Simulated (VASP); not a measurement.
A run of VASP 6.6.1 is set up as follows.

File INCAR:

```
SYSTEM = Pm
ALGO = Normal ; EDIFF = 1E-6
ENCUT = 600 ; GGA = PE
GGA_COMPAT = .FALSE. ; ISIF = 2
ISMEAR = 0 ; ISPIN = 2
LASPH = .TRUE. ; LCHARG = .FALSE.
LDAU = .TRUE. ; LDAUJ = 0
LDAUL = 3 ; LDAUPRINT = 1
LDAUTYPE = 2 ; LDAUU = 6
LMAXMIX = 6 ; LORBIT = 11
LREAL = .FALSE. ; LWAVE = .FALSE.
MAGMOM = 5.45 ; NBANDS = 18
NELM = 200 ; PREC = Accurate
SIGMA = 0.05
```

The input KPOINTS:

```
k-points
0
G
  8 8 8
  0 0 0
```

File POSCAR:

```
Pm
1.0
   -2.0667492853      2.0667492853      2.0667492853
    2.0667492853     -2.0667492853      2.0667492853
    2.0667492853      2.0667492853     -2.0667492853
Pm
1
Direct
    0.0000000000      0.0000000000      0.0000000000
```

Potentials or basis: VASP PAW PBE potentials, release 64 (Pm).

Launch:

```sh
$ cat potpaw_PBE.64/Pm/POTCAR > POTCAR
$ mpirun -np 1 vasp_std > vasp.out
```

Problem. Predict the net moment.

Solution. 4.88 μB per cell.

Problem. Estimate the site moments.

Solution. Pm +4.30 μB.

Problem. Predict the pressure.

Solution. 0.1 GPa.

Eigenvalues of the final occupation matrices:
```tsv
site	spin	trace	eigenvalues
site 1 f	1	4.02	0.03 0.03 0.03 0.98 0.98 0.98 0.98
site 1 f	2	0.01	0.00 0.00 0.00 0.00 0.00 0.00 0.00
```

Caveat: the magnetic or orbital state may not be the lowest; spin-orbit coupling is left out, which moves the levels of the heavy elements; the U is typed as a test and isn't derived for this compound. The state reached can hang on the start; a lower one may exist.

The PBE+U single point behind this took 2.1 min of wall time on one MPI rank of Intel Xeon (Emerald Rapids). The host was shared with other jobs.
